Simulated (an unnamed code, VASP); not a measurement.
**NaCl: VASP beside the unnamed code**

The input INCAR:

```
PREC = Accurate ; ENCUT = 500
EDIFF = 1E-6 ; ISMEAR = 0
SIGMA = 0.1 ; LREAL = F
LASPH = T ; NELM = 120
ALGO = Normal ; ISIF = 2
LWAVE = F ; LCHARG = F
GGA = PE ; NBANDS = 14
GGA_COMPAT = F
```

KPOINTS

```
Automatic mesh
0
Gamma
  4 4 4
```

The input POSCAR:

```
NaCl
1.0
    0.0000000000      2.7940632177      2.7940632177
    2.7940632177      0.0000000000      2.7940632177
    2.7940632177      2.7940632177      0.0000000000
Na Cl
1 1
Direct
   -0.0104380572     -0.0059534660      0.0090659471
    0.4830630335      0.4927151950      0.5347060114
```

Input for the unnamed code:

```yaml
crystal:
  lattice:
    - [0.0, 2.7940632177, 2.7940632177]
    - [2.7940632177, 0.0, 2.7940632177]
    - [2.7940632177, 2.7940632177, 0.0]
  atoms:
    - { symbol: Na, position: [-0.0104380572, -0.005953466, 0.0090659471] }
    - { symbol: Cl, position: [0.4830630335, 0.492715195, 0.5347060114] }
basis:
  ecutwfc: 420
kpoints:
  mp_grid: { grid: [4, 4, 4] }
hamiltonian:
  xc: pbe
  dispersion: none
scf:
  occupations: { method: gaussian, width: 0.1 }
  max_iter: 96
output:
  forces: true
  stress: true
  eigenvalues: true
```

Alike in both runs: task single point; functional PBE; k mesh 4 × 4 × 4; occupations gaussian, width 0.1 eV; no spin polarisation.

|  | VASP | unnamed code |
| --- | --- | --- |
| version | VASP 6.6.1 | unnamed code |
| potentials or method | VASP PAW PBE potentials, release 64 (Na_pv, Cl) | scalar-relativistic, plane waves, PAW |
| plane-wave cutoff (eV) | 500 | 420 |
| valence electrons in the cell | 14 | 16 |

|  | VASP | unnamed code | unnamed code less VASP |
| --- | --- | --- | --- |
| gap on the k mesh at the Fermi level (eV) | 5.21 | 5.22 | +0.001 |
| least direct gap on the mesh (eV) | 5.21 | 5.22 | +0.001 |
| pressure (GPa) | 1.6 | 1.7 | +0.05 |
| traceless stress, the component that is largest in VASP (GPa) | -0.10 | -0.10 | +0.001 |
| rms of the force components (eV/Å) | 0.082 | 0.081 | -0.0008 |

Atom by atom the forces differ by 0.001 eV/Å (rms over components). The functional is the same, so the differences come from potentials, cutoffs and numerics. VASP's potentials hold 14 valence electrons a cell and the unnamed code's 16, so a difference there can come from the potentials and not from the codes.

The k mesh is coarse, so the values compare programs but aren't converged.

A gap of «none» marks a metal or a gap under the smearing width.

Run times:

|  | VASP | unnamed code |
| --- | --- | --- |
| wall time | not given | 5 s |
| run on | 1 core | 1 thread |
| processor | Intel Xeon 8259CL | not recorded |
| launch command | `mpirun -np 1 vasp_std > vasp.out` | `dft run input.yaml --threads 1 --pin off --max-ram 1331MiB --backend cpu --events-out ev --progress --plain --runs-dir out` |

Each time is that of a single run on a host shared with other jobs, which can slow it. A run may also have computed things that aren't shown. The unnamed code was a development build. These times show the scale of the cost.
